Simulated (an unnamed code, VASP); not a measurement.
## Cu: VASP beside the unnamed code

The input POSCAR:

```
Cu
1.0
    0.0000000000      1.8617250000      1.8617250000
    1.8617250000      0.0000000000      1.8617250000
    1.8617250000      1.8617250000      0.0000000000
Cu
1
Direct
    0.0000000000      0.0000000000      0.0000000000
```

Contents of INCAR.step1:

```
PREC     = Accurate       # precision mode
ENCUT    = 520            # plane-wave cutoff, eV
ISMEAR   = 0              # smearing method
SIGMA    = 0.15           # smearing width, eV
LREAL    = F              # projectors in reciprocal space
LASPH    = T              # aspherical terms in the spheres
NELM     = 60             # most SCF steps
NBANDS   = 12             # bands
GGA      = PE             # functional
ALGO     = Normal         # electronic algorithm
EDIFF    = 1E-4           # SCF threshold, eV
LWAVE    = T              # write WAVECAR
LCHARG   = F              # write CHGCAR
```

File INCAR.step2:

```
PREC     = Accurate       # precision mode
ENCUT    = 520            # plane-wave cutoff, eV
EDIFF    = 1E-6           # SCF threshold, eV
ISMEAR   = 0              # smearing method
SIGMA    = 0.15           # smearing width, eV
LREAL    = F              # projectors in reciprocal space
LASPH    = T              # aspherical terms in the spheres
NELM     = 60             # most SCF steps
ALGO     = Normal         # electronic algorithm
ISIF     = 2              # what is computed and relaxed
LWAVE    = F              # write WAVECAR
LCHARG   = F              # write CHGCAR
METAGGA  = R2SCAN         # meta-GGA
LMIXTAU  = T            
NBANDS   = 12             # bands
ISTART   = 1
```

The input KPOINTS:

```
Automatic mesh
0
Gamma
  22 22 22
```

Input for the unnamed code:

```yaml
crystal:
  lattice:
    - [0.0, 1.861725, 1.861725]
    - [1.861725, 0.0, 1.861725]
    - [1.861725, 1.861725, 0.0]
  atoms:
    - { symbol: Cu, position: [0.0, 0.0, 0.0] }
basis:
  ecutwfc: 500
kpoints:
  mp_grid: { grid: [22, 22, 22] }
hamiltonian:
  xc: r2scan
scf:
  occupations: { method: gaussian, width: 0.15 }
output:
  forces: true
  stress: true
  eigenvalues: true
  write_density: true
  write_potential: true
  elf: true
  volumetric_format: npy
```

Change from the starting cell: strain +0.030 along x and y, +0.030 along z, atoms carried along.

Alike in both runs: task single point; functional r2SCAN; k mesh 22 × 22 × 22; occupations gaussian, width 0.15 eV; no spin polarisation.

|  | VASP | unnamed code |
| --- | --- | --- |
| version | VASP 6.6.1 | unnamed code |
| potentials or method | VASP PAW PBE potentials, release 64 (Cu) | scalar-relativistic, plane waves, PAW |
| plane-wave cutoff (eV) | 520 | 500 |
| valence electrons in the cell | 11 | 19 |

The unnamed code gave:

| Quantity | Value |
| --- | --- |
| gap on the k mesh at the Fermi level (eV) | none |
| pressure (GPa) | -14.5 |

Question: What did VASP give for the same quantities?

Answer: gap on the k mesh at the Fermi level (eV): none; pressure (GPa): -14.0.

VASP's potentials were made for PBE, not for r2SCAN. A gap of «none» marks a metal or a gap that the smearing closes. The functional is the same, so the differences come from potentials, cutoffs and numerics. VASP's potentials hold 11 valence electrons a cell and the unnamed code's 19, so a difference there can come from the potentials and not from the codes.

Time and hardware:

- unnamed code: 16 s of wall time on 1 thread of an Intel Xeon at 2.5 GHz (Skylake/Cascade Lake), started by `dft run input.yaml --threads 1 --pin off --max-ram 2560MiB --backend cpu --events-out ev --progress --plain --runs-dir out`.

Each run was timed once on a shared host, so it is rough. A time includes anything else that the run computed. The unnamed code was a development build. These times show the scale of the cost.
